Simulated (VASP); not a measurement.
Write the native input for VASP 6.6.1 that does the following.

- Task: single point
- Functional: PBEsol
- Potentials or basis: VASP PAW PBE potentials, release 64 (Mg, S)
- Cutoff: 600 eV
- k mesh: 6 × 4 × 6
- Occupations: gaussian, width 0.02 eV
- Spin: no spin polarisation
- Dipole correction: no
- Further INCAR settings: ALGO = Normal; EDIFF = 1e-06; NBANDS = 16

The structure of MgS lies in POSCAR:

```
MgS
1.0
    4.0048410169      0.0000000000      0.0000000000
    0.0000000000      5.6637004813      0.0000000000
    0.0000000000      0.0000000000      3.9887568572
Mg S
2 2
Direct
    0.0000000000     -0.0003889981      0.0000000000
    0.5000000000      0.4996110019      0.5000000000
    0.0000000000      0.2503889981      0.5000000000
    0.5000000000      0.7503889981      0.0000000000
```

These files were run (other wordings do the same):

INCAR

```
PREC     = Accurate       # precision mode
ENCUT    = 600            # plane-wave cutoff, eV
EDIFF    = 1E-6           # SCF threshold, eV
ISMEAR   = 0              # smearing method
SIGMA    = 0.02           # smearing width, eV
LREAL    = F              # projectors in reciprocal space
LASPH    = T              # aspherical terms in the spheres
NELM     = 120            # most SCF steps
ALGO     = Normal         # electronic algorithm
ISIF     = 2              # what is computed and relaxed
LWAVE    = F              # write WAVECAR
LCHARG   = F              # write CHGCAR
GGA      = PS             # functional
NBANDS   = 16             # bands
GGA_COMPAT= F
```

KPOINTS

```
regular mesh
0
Gamma
  6 4 6
```

Potentials or basis: VASP PAW PBE potentials, release 64 (Mg, S).

The run is started by

```bash
$ cat potpaw_PBE.64/Mg/POTCAR potpaw_PBE.64/S/POTCAR > POTCAR
$ mpirun -np 1 vasp_std > vasp.out
```

It gave:

```json
{
  "Pressure": "-0.2 GPa",
  "Band gap on the k mesh": "3.30 eV"
}
```

Caveat: the PAW data sets were made with another functional, which shifts forces and pressure a little.

Wall time 48 s on 1 thread of Intel Xeon 8481C (shared host), peak memory 0.26 GiB.
